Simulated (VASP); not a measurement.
# PtS2 (P-3m1) in VASP: G0W0 quasiparticle levels with PBE

Aim: the G0W0 quasiparticle levels of PtS2 with PBE.

All numbers are computed with VASP 6.6.1; they aren't measurements. Logs are shortened: lines on timing, memory, paths and dates and some standing lists are left out, and cuts for length are marked.

## Step 1: The cell of the first run

Symmetry: P-3m1, No. 164, trigonal system. The conventional cell has a = 3.553 Å, b = 3.553 Å, c = 5.123 Å, α = 90.00°, β = 90.00°, γ = 120.00°. Pt (site symmetry -3m) has 6 S at 2.39 Å within 3.2 Å. S (site symmetry 3m) has 3 Pt at 2.39 Å and 3 S at 3.20 Å within 3.2 Å.

## Step 2: G0W0 quasiparticle levels, PBE

The input, POSCAR:

```
PtS2
1.0
    3.5526240935      0.0000000000      0.0000000000
   -1.7763120467      3.0766627150      0.0000000000
    0.0000000000      0.0000000000      5.1228306381
Pt S
1 2
Direct
    0.0000000000      0.0000000000      0.0000000000
    0.3333333333      0.6666666667      0.2392542164
    0.6666666667      0.3333333333      0.7607457836
```

The input, INCAR.step1:

```
SYSTEM = PtS2
PREC     = Accurate       ! precision mode
ENCUT    = 500            ! plane-wave cutoff, eV
EDIFF    = 1E-8           ! SCF threshold, eV
ISMEAR   = 0              ! smearing method
SIGMA    = 0.01           ! smearing width, eV
LREAL    = .FALSE.        ! projectors in reciprocal space
LASPH    = .TRUE.         ! aspherical terms in the spheres
NELM     = 100            ! most SCF steps
ALGO     = Normal         ! electronic algorithm
LWAVE    = .TRUE.         ! write WAVECAR
LCHARG   = .FALSE.        ! write CHGCAR
GGA      = PE             ! functional
```

The input, INCAR.step2:

```
SYSTEM = PtS2
PREC     = Accurate       ! precision mode
ENCUT    = 500            ! plane-wave cutoff, eV
EDIFF    = 1E-8           ! SCF threshold, eV
ISMEAR   = 0              ! smearing method
SIGMA    = 0.01           ! smearing width, eV
LREAL    = .FALSE.        ! projectors in reciprocal space
LASPH    = .TRUE.         ! aspherical terms in the spheres
NELM     = 1              ! most SCF steps
ALGO     = Exact          ! electronic algorithm
LWAVE    = .TRUE.         ! write WAVECAR
LCHARG   = .FALSE.        ! write CHGCAR
GGA      = PE             ! functional
NBANDS   = 85             ! bands
LOPTICS  = .TRUE.         ! frequency-dependent dielectric function
ISTART   = 1
```

The input, INCAR.step3:

```
SYSTEM = PtS2
PREC     = Accurate       ! precision mode
ENCUT    = 500            ! plane-wave cutoff, eV
EDIFF    = 1E-8           ! SCF threshold, eV
ISMEAR   = 0              ! smearing method
SIGMA    = 0.01           ! smearing width, eV
LREAL    = .FALSE.        ! projectors in reciprocal space
LASPH    = .TRUE.         ! aspherical terms in the spheres
ALGO     = EVGW0          ! electronic algorithm
LWAVE    = .FALSE.        ! write WAVECAR
LCHARG   = .FALSE.        ! write CHGCAR
GGA      = PE             ! functional
NELMGW   = 1            
NBANDS   = 85             ! bands
ENCUTGW  = 150.0          ! cutoff of the response function
NOMEGA   = 96             ! frequency points
PRECFOCK = Fast         
ISTART   = 1            
NBANDSGW = 19           
OMEGAMAX = 20
```

The input, KPOINTS:

```
regular mesh
0
G
  6 6 4
  0 0 0
```

Potentials or basis: VASP PAW PBE potentials, release 64 (Pt_GW, S_GW).

Launch:

```
$ cat potpaw_PBE.64/Pt_GW/POTCAR potpaw_PBE.64/S_GW/POTCAR > POTCAR
$ cp INCAR.step1 INCAR
$ mpirun -np 1 vasp_std > vasp.out
$ cp INCAR.step2 INCAR
$ mpirun -np 1 vasp_std > vasp.out
$ cp INCAR.step3 INCAR
$ mpirun -np 1 vasp_std > vasp.out
```

OUTCAR:

```text
SYSTEM = PtS2
   PREC = Accurate
   ENCUT = 500
   EDIFF = 1E-8
   ISMEAR = 0
   LREAL = .FALSE.
   LASPH = .TRUE.
   GGA = PE
   NELMGW = 1
   ENCUTGW = 150.0
   PRECFOCK = Fast
   ISTART = 1

 ion  position               nearest neighbor table
   1  0.000  0.000  0.000-   2 2.39   3 2.39   2 2.39   3 2.39   3 2.39   2 2.39
   2  0.333  0.667  0.239-   1 2.39   1 2.39   1 2.39
   3  0.667  0.333  0.761-   1 2.39   1 2.39   1 2.39

  LATTYP: Found a hexagonal cell.
 ALAT       =     3.5526240935
 C/A-ratio  =     1.4419849957

  Lattice vectors:

 A1 = (   3.5526240935,   0.0000000000,   0.0000000000)
 A2 = (  -1.7763120467,   3.0766627150,   0.0000000000)
 A3 = (   0.0000000000,   0.0000000000,   5.1228306381)

Analysis of symmetry for initial positions (statically):
=====================================================================
 Subroutine PRICEL returns:
 Original cell was already a primitive cell.

 Routine SETGRP: Setting up the symmetry group for a
 hexagonal supercell.

 Subroutine GETGRP returns: Found 12 space group operations
 (whereof 12 operations were pure point group operations)
 out of a pool of 24 trial point group operations.

The static configuration has the point symmetry D_3d.

Analysis of symmetry for dynamics (positions and initial velocities):
=====================================================================
 Subroutine PRICEL returns:
 Original cell was already a primitive cell.

 Routine SETGRP: Setting up the symmetry group for a
 hexagonal supercell.

 Subroutine GETGRP returns: Found 12 space group operations
 (whereof 12 operations were pure point group operations)
 out of a pool of 24 trial point group operations.

The dynamic configuration has the point symmetry D_3d.

 Subroutine INISYM returns: Found 12 space group operations
 (whereof 12 operations are pure point group operations),
 and found     1 'primitive' translations

----------------------------------------------------------------------------------------

                                     Primitive cell

  volume of cell :      55.9937

  direct lattice vectors                    reciprocal lattice vectors
     3.552624093  0.000000000  0.000000000     0.281482075  0.162513752  0.000000000
    -1.776312047  3.076662715  0.000000000     0.000000000  0.325027503  0.000000000
     0.000000000  0.000000000  5.122830638     0.000000000  0.000000000  0.195204579

  length of vectors
     3.552624093  3.552624093  5.122830638     0.325027503  0.325027503  0.195204579

  position of ions in fractional coordinates (direct lattice)
     0.000000000  0.000000000  0.000000000
     0.333333333  0.666666667  0.239254216
     0.666666667  0.333333333  0.760745784

  ion indices of the primitive-cell ions
   primitive index   ion index
                 1           1
                 2           2
                 3           3

----------------------------------------------------------------------------------------

 KPOINTS: regular mesh

Automatic generation of k-mesh.
 Grid dimensions read from file:
 generate k-points for:    6    6    4

 Generating k-lattice:

  Cartesian coordinates                     Fractional coordinates (reciprocal lattice)
     0.046913679  0.027085625  0.000000000     0.166666667  0.000000000  0.000000000
     0.000000000  0.054171251  0.000000000     0.000000000  0.166666667  0.000000000
     0.000000000  0.000000000  0.048801145     0.000000000  0.000000000  0.250000000

  Length of vectors
     0.054171251  0.054171251  0.048801145

  Shift w.r.t. Gamma in fractional coordinates (k-lattice)
     0.000000000  0.000000000  0.000000000

 Subroutine IBZKPT returns following result:
 ===========================================

 Found     24 irreducible k-points:

 Following reciprocal coordinates:
            Coordinates               Weight
  0.000000  0.000000  0.000000      1.000000
  0.166667  0.000000  0.000000      6.000000
  0.333333 -0.000000  0.000000      6.000000
  0.500000  0.000000  0.000000      3.000000
  0.166667  0.166667  0.000000      6.000000
  0.333333  0.166667  0.000000     12.000000
[... 16 lines left out ...]
  0.333333  0.166667  0.500000     12.000000
  0.333333  0.333333  0.500000      2.000000
   k-points           NKPTS =     24   k-points in BZ     NKDIM =    144   number of bands    NBANDS=     85
   number of dos      NEDOS =    301   number of ions     NIONS =      3
   total plane-waves  NPLWV =  31360
   dimension x,y,z NGX =    28 NGY =   28 NGZ =   40
   dimension x,y,z NGXF=    56 NGYF=   56 NGZF=   80
   ions per type =               1   2
   NGX,Y,Z   is equivalent  to a cutoff of  13.10, 13.10, 12.98 a.u.
   NGXF,Y,Z  is equivalent  to a cutoff of  26.21, 26.21, 25.96 a.u.
 SYSTEM =  PtS2
   PREC   = accura    normal or accurate (medium, high low for compatibility)
   ISTART =      1    job   : 0-new  1-cont  2-samecut
   ICHARG =      0    charge: 1-file 2-atom 10-const
   ISPIN  =      1    spin polarized calculation?
   LNONCOLLINEAR =      F non collinear calculations
   LSORBIT =      F    spin-orbit coupling
   LASPH  =      T    aspherical Exc in radial PAW
   ENCUT  =  500.0 eV  36.75 Ry    6.06 a.u.   6.48  6.48  9.34*2*pi/ulx,y,z
   NELM   =     60;   NELMIN=  2; NELMDL=  0     # of ELM steps
   EDIFF  = 0.1E-07   stopping-criterion for ELM
   LREAL  =      F    real-space projection
   EDIFFG = 0.1E-06   stopping-criterion for IOM
   NSW    =      0    number of steps for IOM
   IBRION =     -1    ionic relax: 0-MD 1-quasi-New 2-CG
   NFREE  =      0    steps in history (QN), initial steepest desc. (CG)
   ISIF   =      0    stress and relaxation
   ISYM   =      3    0-nonsym 1-usesym 2-fastsym
   POTIM  = 0.5000    time-step for ionic-motion
   TEBEG  =    0.0;   TEEND  =   0.0 temperature during run
   PSTRESS=    0.0 pullay stress
   NELECT =      22.0000    total number of electrons
   NUPDOWN=      -1.0000    fix difference up-down
   EMIN   =  10.00;   EMAX   =-10.00  energy-range for DOS
   EFERMI =   0.00;   METHOD = LEGACY
   ISMEAR =     0;   SIGMA  =   0.01  broadening in eV -4-tet -1-fermi 0-gaus
   EFERMI_NEDOS =   21; number of points for ismear=-14 and -15
   IALGO  =     38    algorithm
   IMIX   =      4    mixing-type and parameters
     AMIX     =   0.40;   BMIX     =  1.00
     AMIX_MAG =   1.60;   BMIX_MAG =  1.00
  volume/ion in A,a.u.               =      18.66       125.95
  Fermi-wavevector in a.u.,A,eV,Ry     =   1.199046  2.265869 19.561265  1.437712
  Thomas-Fermi vector in A             =   2.334919
   LORBIT       =      0    0 simple, 1 ext, 2 COOP (PROOUT), +10 PAW based schemes
   GGA     = PE    functional components
   LHFCALC =     T    Hartree Fock is set to
   PRECFOCK=fast      Normal, Fast or Accurate (Low or Medium for compatibility)
   ENCUT4O =  -1.0   cutoff for four orbital integrals eV
   NKREDX  =     1    reduce k-point grid by
   NKREDY  =     1    reduce k-point grid by
   NKREDZ  =     1    reduce k-point grid by
   AEXX    =    1.0000 exact exchange contribution
   HFSCREEN=    0.0000 screening length (either q_TF or 0.3 A-1)
   HFSCREENC=   0.0000 screening length for correlation (either q_TF or 0.3 A-1)
   ENCUTFOCK=  -1.0 apply spherical cutoff to Coloumb kernel
   IVDW    =     0    specifies the selected vdW correction
   LEPSILON=     F    determine dielectric tensor
   LRPA    =     F    only Hartree local field effects (RPA)
   LRPAFORCE           =     F    calculate RPA forces
   ENCUTGW             = 150.0    cutoff for response function in eV
   ENCUTGWSOFT         = 120.0    soft cutoff for Coulomb kernel in GW response function in eV
   ENCUTLF             =  -1.0    cutoff for local field effects
   NELMGW              =     1    number of iterations in solving QP/BSE equation
   NELMHF              =     1    number of iterations in the inner HF iteration
   NKREDLFX            =     1    NKREDLFY  =   1   NKREDLFZ  =   1
 non-spin polarized calculation
 Gauss-broadening in eV      SIGMA  =   0.01
  energy-cutoff  :      500.00
  volume of cell :       55.99
 maximum number of plane-waves:      1459
 NGX is ok and might be reduce to    28
  NGX = 16; NGY = 16; NGZ = 24
   NGX = 13   NGY = 13   NGZ = 19
 maximum number of plane-waves:       250

 QP shifts <psi_nk| G(iteration)W_0 |psi_nk>: iteration 1
 for sc-GW calculations column KS-energies equals QP-energies in previous step
 and V_xc(KS)=  KS-energies - (<T + V_ion + V_H > + <T+V_H+V_ion>^1  + <V_x>^1)

 k-point   1 :       0.0000    0.0000    0.0000
  band No.  KS-energies  QP-energies   sigma(KS)   V_xc(KS)     V^pw_x(r,r')   Z            occupation Imag(sigma)

      1      -8.7165      -8.5325     -12.7438     -13.0496     -21.2924       0.6019       2.0000       1.3311
      2      -5.9054      -5.9560     -14.0077     -13.9306     -21.1370       0.6573       2.0000       0.8683
      3      -0.3647      -0.5838     -12.2432     -11.9231     -17.5033       0.6845       2.0000       0.6649
      4      -0.0452      -0.1348     -13.1689     -13.0395     -17.7287       0.6927       2.0000       0.3984
      5      -0.0452      -0.1348     -13.1689     -13.0395     -17.7287       0.6927       2.0000       0.3984
      6       2.6952       2.5024     -13.1638     -12.8850     -17.9833       0.6913       2.0000       0.2025
[... 11 lines left out ...]
     18      18.6798      19.2608     -10.8649     -11.6331      -5.1011       0.7563       0.0000      -0.4770
     19      19.0601      19.6621     -11.4224     -12.2334      -5.6866       0.7423       0.0000      -0.4615

 k-point   2 :       0.1667    0.0000    0.0000
  band No.  KS-energies  QP-energies   sigma(KS)   V_xc(KS)     V^pw_x(r,r')   Z            occupation Imag(sigma)

      1      -8.3749      -8.2446     -12.9068     -13.1234     -21.2435       0.6017       2.0000       1.2341
      2      -6.0556      -6.0866     -13.9902     -13.9426     -21.2144       0.6491       2.0000       0.8647
      3      -0.0263      -0.2376     -12.4177     -12.1153     -17.4830       0.6986       2.0000       0.5966
      4       0.1648       0.0766     -13.2029     -13.0768     -17.6294       0.6990       2.0000       0.3841
      5       0.2043       0.0563     -12.9597     -12.7490     -17.5158       0.7021       2.0000       0.4216
      6       2.1275       1.9666     -13.0732     -12.8421     -17.4600       0.6963       2.0000       0.2382
[... 11 lines left out ...]
     18      16.3522      16.6366      -9.6380     -10.0125      -4.3538       0.7593       0.0000      -0.2790
     19      17.2590      17.7089     -10.3725     -10.9626      -5.0121       0.7624       0.0000      -0.3581
[... 464 lines left out ...]
      1      -6.8595      -6.8328     -13.6962     -13.7389     -21.3238       0.6257       2.0000       0.9282
      2      -6.5827      -6.5918     -13.8109     -13.7967     -21.2721       0.6382       2.0000       0.9115
      3      -0.4741      -0.6710     -12.4756     -12.1946     -17.3085       0.7010       2.0000       0.5492
      4       0.2852       0.0842     -12.6553     -12.3706     -17.0950       0.7060       2.0000       0.4185
      5       1.1131       0.9721     -12.9306     -12.7347     -16.9271       0.7201       2.0000       0.3747
      6       1.9419       1.7296     -12.7768     -12.4777     -16.7427       0.7096       2.0000       0.2639
[... 11 lines left out ...]
     18      16.7267      17.1302     -10.2503     -10.7739      -4.7816       0.7706       0.0000      -0.3702
     19      17.0755      17.5518     -10.6951     -11.3207      -5.3466       0.7613       0.0000      -0.3423

 k-point  24 :       0.3333    0.3333    0.5000
  band No.  KS-energies  QP-energies   sigma(KS)   V_xc(KS)     V^pw_x(r,r')   Z            occupation Imag(sigma)

      1      -6.5993      -6.5932     -13.8357     -13.8453     -21.3389       0.6324       2.0000       0.9008
      2      -6.5993      -6.5932     -13.8357     -13.8453     -21.3389       0.6324       2.0000       0.9008
      3       0.2297      -0.0128     -12.4719     -12.1271     -17.0226       0.7032       2.0000       0.4108
      4       0.2297      -0.0128     -12.4719     -12.1271     -17.0226       0.7032       2.0000       0.4108
      5       0.3472       0.1934     -12.7979     -12.5865     -16.8753       0.7278       2.0000       0.4524
      6       2.1810       2.1165     -13.2698     -13.1785     -17.1797       0.7064       2.0000       0.2916
[... 11 lines left out ...]
     18      16.9849      17.3707     -10.4566     -10.9659      -5.0024       0.7577       0.0000      -0.3243
     19      16.9849      17.3707     -10.4566     -10.9659      -5.0024       0.7577       0.0000      -0.3243
```

It took 14 min on 1 thread of Intel Xeon 6975P-C (Granite Rapids), shared host; peak memory 1.2 GiB.

What came out:

- Quasiparticle gap: 1.29 eV
- Least direct quasiparticle gap: 1.91 eV
- Band gap of the starting levels on the mesh: 0.83 eV
- Least direct gap of the starting levels on the mesh: 1.41 eV

Caveat: bands, screening cutoff and mesh are small and nothing is extrapolated, so the quasiparticle values aren't converged; spin-orbit coupling is left out, which moves the levels of the heavy elements.
